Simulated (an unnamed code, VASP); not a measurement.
**Two plane-wave programs on Ru**

```xyz
2
Lattice="2.6730 0.0000 0.0000 -1.3365 2.3149 0.0000 0.0000 0.0000 4.2281" Properties=species:S:1:pos:R:3 pbc="T T T"
Ru    0.0000    1.5432    1.0570
Ru    1.3365    0.7716    3.1711
```

Alike in both runs: functional LDA; k mesh 9 × 9 × 6; occupations gaussian, width 0.1 eV; no spin polarisation.

The unnamed code relaxed the structure, and its values are those at the end. VASP's run is a single point on that final structure, the one shown.

```csv
,VASP,unnamed code
version,VASP 6.6.1,unnamed code
potentials or method,"VASP PAW LDA potentials, release 64 (Ru_pv), cutoff 520 eV","scalar-relativistic, plane waves, PAW"
valence electrons in the cell,28,32
```

The unnamed code gave:

| Item | Value |
| --- | --- |
| gap on the k mesh at the Fermi level (eV) | none |
| pressure (GPa) | 0.0 |

Problem. Estimate VASP's values.

Solution. gap on the k mesh at the Fermi level (eV): none; pressure (GPa): 0.9.

LDA's correlation is that of Perdew and Zunger in VASP and of Perdew and Wang (1992) in the unnamed code. A gap of «none» marks a metal or a gap that the smearing closes. VASP's potentials hold 28 valence electrons a cell and the unnamed code's 32, so a difference there can come from the potentials and not from the codes.

Run times:

- unnamed code: 2.1 s of wall time on 4 threads of an Arm Neoverse V2, started by `dft run input.yaml --threads 4 --pin off --max-ram 10240MiB --backend cpu --events-out ev --progress --plain --runs-dir out`.

Each time is that of a single run on a host shared with other jobs, which can slow it. The unnamed code's time covers its whole relaxation, of 5 steps. The unnamed code was a development build. These times show the scale of the cost.
